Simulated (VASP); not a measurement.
Input of a VASP 6.6.1 run:

File INCAR:

```
PREC     = Accurate       # precision mode
ENCUT    = 1300           # plane-wave cutoff, eV
EDIFF    = 1E-7           # SCF threshold, eV
ISMEAR   = 0              # smearing method
SIGMA    = 0.1            # smearing width, eV
LREAL    = F              # projectors in reciprocal space
LASPH    = T              # aspherical terms in the spheres
NELM     = 120            # most SCF steps
ALGO     = Normal         # electronic algorithm
ISIF     = 3              # what is computed and relaxed
LWAVE    = F              # write WAVECAR
LCHARG   = F              # write CHGCAR
GGA      = PE             # functional
IBRION   = 2              # ionic algorithm
NSW      = 100            # ionic steps
EDIFFG   = -0.01          # ionic threshold
GGA_COMPAT= F            
NELMIN   = 4
```

Contents of KPOINTS:

```
regular mesh
0
Gamma
  18 18 6
```

POSCAR

```
B3C2
1.0
    2.7285893392      0.0000000000      0.0000000000
   -1.3642946696      2.3630276842      0.0000000000
    0.0000000000      0.0000000000      7.0804714419
B C
3 2
Direct
    0.6666666667      0.3333333333      0.7672310774
    0.6666666667      0.3333333333      0.2327689226
    0.6666666667      0.3333333333      0.0000000000
    0.3333333333      0.6666666667      0.7690597105
    0.3333333333      0.6666666667      0.2309402895
```

Potentials or basis: VASP PAW PBE potentials, release 64 (B_h, C_h).

Run with:

```bash
$ cat potpaw_PBE.64/B_h/POTCAR potpaw_PBE.64/C_h/POTCAR > POTCAR
$ mpirun -np 1 vasp_std > vasp.out
```

Task: Estimate the band gap on the k mesh.

Result: Zero (an odd number of electrons rules out a gap without spin polarisation).

Task: Estimate the space group after relaxing (to 0.1 Å).

Result: P-6m2 (No. 187).

Task: Predict the relaxed cell.

Result: a = 2.727 Å, b = 2.727 Å, c = 7.081 Å, α = 90.00°, β = 90.00°, γ = 120.00°.

The path:
```csv
step,energy change (eV),largest force (eV/Å),pressure (GPa),volume (Å³)
1,0.0000,0.0538,-0.16,45.65
2,-0.0002,0.0362,0.06,45.59
3,-0.0003,0.0309,0.00,45.61
4,-0.0004,0.0133,0.01,45.59
5,-0.0004,0.0124,0.02,45.59
6,-0.0004,0.0074,0.07,45.59
```

Caveat: this functional lacks dispersion, which binds layers or chains, so the pressure and a relaxed spacing across them are unreliable; an odd number of electrons without spin polarisation forces a metal; a magnetic or distorted state may lie lower.

The PBE cell relaxation behind this (5 atoms in its input) took 4.6 min of wall time on one MPI rank of Intel Xeon 6975P-C (Granite Rapids). The host was shared, so the time is rough.
